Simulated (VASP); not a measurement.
Write the native input for VASP 6.6.1 that does the following.

```yaml
Task: single point
Functional: PBE
Potentials_or_basis: VASP PAW PBE potentials, release 64 (Al, Pt)
Cutoff: 500 eV
k_mesh: 4 × 4 × 4
Occupations: gaussian, width 0.2 eV
Spin: no spin polarisation
Dipole_correction: no
Further_INCAR_settings: ALGO = Normal; EDIFF = 1e-06; NBANDS = 25
```

The structure of Al2Pt lies in POSCAR:

```
Al2Pt
1.0
    4.7589383326      0.0000000000      0.0000000000
    0.0000000000      4.7589383326      0.0000000000
    0.0000000000      0.0000000000      5.3154516571
Al Pt
4 2
Direct
    0.0000000000      0.5000000000      0.0000000000
    0.5000000000      0.0000000000      0.5000000000
    0.0000000000      0.0000000000      0.7500000000
    0.0000000000      0.0000000000      0.2500000000
    0.5000000000      0.5000000000      0.0000000000
    0.5000000000      0.5000000000      0.5000000000
```

The cell was generated, and may not be a known phase.

The input as run:

INCAR

```
  ALGO = Normal
  EDIFF = 1E-6
  ENCUT = 500
  GGA = PE
  GGA_COMPAT = False
  ISIF = 2
  ISMEAR = 0
  LASPH = True
  LCHARG = True
  LELF = True
  LREAL = False
  LVHAR = True
  LWAVE = False
  NBANDS = 25
  NELM = 120
  PREC = Accurate
  SIGMA = 0.2
```

KPOINTS

```
k-points
0
Gamma
  4 4 4
```

Potentials or basis: VASP PAW PBE potentials, release 64 (Al, Pt).

Launch:

```bash
$ cat potpaw_PBE.64/Al/POTCAR potpaw_PBE.64/Pt/POTCAR > POTCAR
$ mpirun -np 1 vasp_std > vasp.out
```

It gave:

```yaml
Pressure: 0.3 GPa
Band_gap_on_the_k_mesh: zero (bands 16 and 17 overlap by 1.13 eV)
```

Caveat: spin-orbit coupling is left out, which moves the levels of the heavy elements.

Run time: 33 s on 1 thread of Intel Xeon 8259CL (shared host), peak memory 0.23 GiB.
